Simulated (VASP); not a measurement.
Crystal: Bi.

```xyz
1
Lattice="-1.9814 1.9814 1.9814 1.9814 -1.9814 1.9814 1.9814 1.9814 -1.9814" Properties=species:S:1:pos:R:3 pbc="T T T"
Bi    0.0000    0.0000    0.0000
```

This isn't the form of Bi at room conditions, which is rhombohedral.

```yaml
Program: VASP 6.6.1
Task: relaxation of cell and atoms
Functional: PBEsol
Potentials_or_basis: VASP PAW PBE potentials, release 64 (Bi_d)
Cutoff: 500 eV
k_mesh: 16 × 16 × 16
Occupations: gaussian, width 0.1 eV
Spin: no spin polarisation
```

At the start: pressure -2.1 GPa; volume 31.12 Å³/atom.

**Question.** How do energy, volume and symmetry change on relaxing?

**Answer.** Over 15 steps the energy falls by 8.1 meV/atom and the volume is 29.92 Å³/atom (-3.9 %); space group Im-3m (No. 229, to 0.1 Å) before and after.

Step by step:
```
step  energy change (eV)  largest force (eV/Å)  pressure (GPa)  volume (Å³)
   1              0.0000                0.0000           -2.08        31.12
   2             -0.0059                0.0000            1.24        29.33
   3             -0.0081                0.0000            0.01        29.92
   4             -0.0081                0.0000           -0.05        29.94
   5             -0.0081                0.0000           -0.05        29.94
   6             -0.0081                0.0000           -0.05        29.94
   7             -0.0081                0.0000           -0.04        29.94
   8             -0.0081                0.0000           -0.04        29.94
   9             -0.0081                0.0000           -0.04        29.94
  10             -0.0081                0.0000           -0.04        29.94
  11             -0.0081                0.0000           -0.04        29.94
  12             -0.0081                0.0000           -0.04        29.94
  13             -0.0081                0.0000           -0.04        29.93
  14             -0.0081                0.0000           -0.04        29.93
  15             -0.0081                0.0000            0.01        29.92
```

Final structure:
```cif
data_structure
_symmetry_space_group_name_H-M 'P 1'
_symmetry_Int_Tables_number 1
_cell_length_a 3.3872
_cell_length_b 3.3872
_cell_length_c 3.3872
_cell_angle_alpha 109.471
_cell_angle_beta 109.471
_cell_angle_gamma 109.471
_cell_volume 29.92
loop_
_atom_site_label
_atom_site_type_symbol
_atom_site_fract_x
_atom_site_fract_y
_atom_site_fract_z
_atom_site_occupancy
Bi1 Bi 0.00000 0.00000 0.00000 1
```

Caveat: the PAW data sets were made with another functional, which shifts forces and pressure a little.

Time and hardware: the PBEsol cell relaxation behind this took 4.5 min (wall time) on one MPI rank of Intel Xeon 8481C. Launch command: `mpirun -np 1 vasp_std > vasp.out`. The host was shared with other jobs.
